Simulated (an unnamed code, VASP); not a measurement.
# One calculation of Li2S, two programs

```
Li S
1.0
     0.00000    2.91917    2.91917
     2.91917    0.00000    2.91917
     2.91917    2.91917    0.00000
Li S
2 1
Direct
  0.25000 0.25000 0.25000
  0.75000 0.75000 0.75000
  0.00000 0.00000 0.00000
```

Alike in both runs: task single point; functional PBEsol; k mesh 5 × 5 × 5; occupations methfessel-paxton of order 1, width 0.01 eV; no spin polarisation.

|  | VASP | unnamed code |
| --- | --- | --- |
| version | VASP 6.6.1 | unnamed code |
| potentials or method | VASP PAW PBE potentials, release 64 (Li_sv, S), cutoff 750 eV | PAW plane waves |
| valence electrons in the cell | 12 | 12 |

|  | VASP | unnamed code | unnamed code less VASP |
| --- | --- | --- | --- |
| gap on the k mesh at the Fermi level (eV) | 3.53 | 3.52 | -0.001 |
| pressure (GPa) | -3.4 | -3.3 | +0.04 |

VASP's potentials were made for PBE, not for PBEsol.

Run times:

- unnamed code: 0.38 s of wall time on 1 thread of an Intel Xeon 6975P-C (Granite Rapids), started by `dft run input.yaml --threads 1 --pin off --max-ram 2560MiB --backend cpu --events-out ev --progress --plain --runs-dir out`.

Each run was timed once on a host shared with other jobs, which can slow it. A run may also have computed things that aren't shown. The unnamed code was a development build. These times show the scale of the cost.
